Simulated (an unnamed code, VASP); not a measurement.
# Two plane-wave programs on CaB3Sb3

```
Ca B Sb
1.0
     5.15317    0.00000    0.00000
     0.00000    5.15317    0.00000
     0.00000    0.00000    5.14857
Ca B Sb
1 3 3
Direct
  0.00000 0.00000 0.50000
  0.00000 0.50000 0.50000
  0.50000 0.00000 0.50000
  0.00000 0.00000 0.00000
  0.00000 0.50000 0.00000
  0.50000 0.00000 0.00000
  0.50000 0.50000 0.50000
```

Alike in both runs: functional PBE; k mesh 4 × 4 × 4; occupations gaussian, width 0.1 eV; no spin polarisation.

The unnamed code relaxed the structure, and its values are those at the end. VASP's run is a single point on that final structure, the one shown.

|  | VASP | unnamed code |
| --- | --- | --- |
| version | VASP 6.6.1 | unnamed code |
| potentials or method | VASP PAW PBE potentials, release 64 (Ca_sv, B, Sb) | scalar-relativistic, plane waves, PAW |
| plane-wave cutoff (eV) | 500 | 420 |
| valence electrons in the cell | 34 | 64 |

```tsv
	VASP	unnamed code	unnamed code less VASP
gap on the k mesh at the Fermi level (eV)	none	none	-
pressure (GPa)	0.0	-0.1	-0.07
```

A gap of «none» marks a metal or a gap that the smearing closes. VASP's potentials hold 34 valence electrons a cell and the unnamed code's 64, so a difference there can come from the potentials and not from the codes.

Neither program's run includes spin-orbit coupling.

Cost of the runs:

|  | unnamed code | VASP |
| --- | --- | --- |
| wall time | 45 s | not given |
| run on | 1 thread | 1 core |
| processor | Intel Xeon 6975P-C (Granite Rapids) | Intel Xeon (Emerald Rapids) |
| launch command | `dft run input.yaml --threads 1 --pin off --max-ram 2048MiB --backend cpu --events-out ev --progress --plain --runs-dir out` | `mpirun -np 1 vasp_std > vasp.out` |

Each time is that of a single run on a host shared with other jobs, which can slow it. The unnamed code's time covers its whole relaxation, of 13 steps. The unnamed code was a development build.
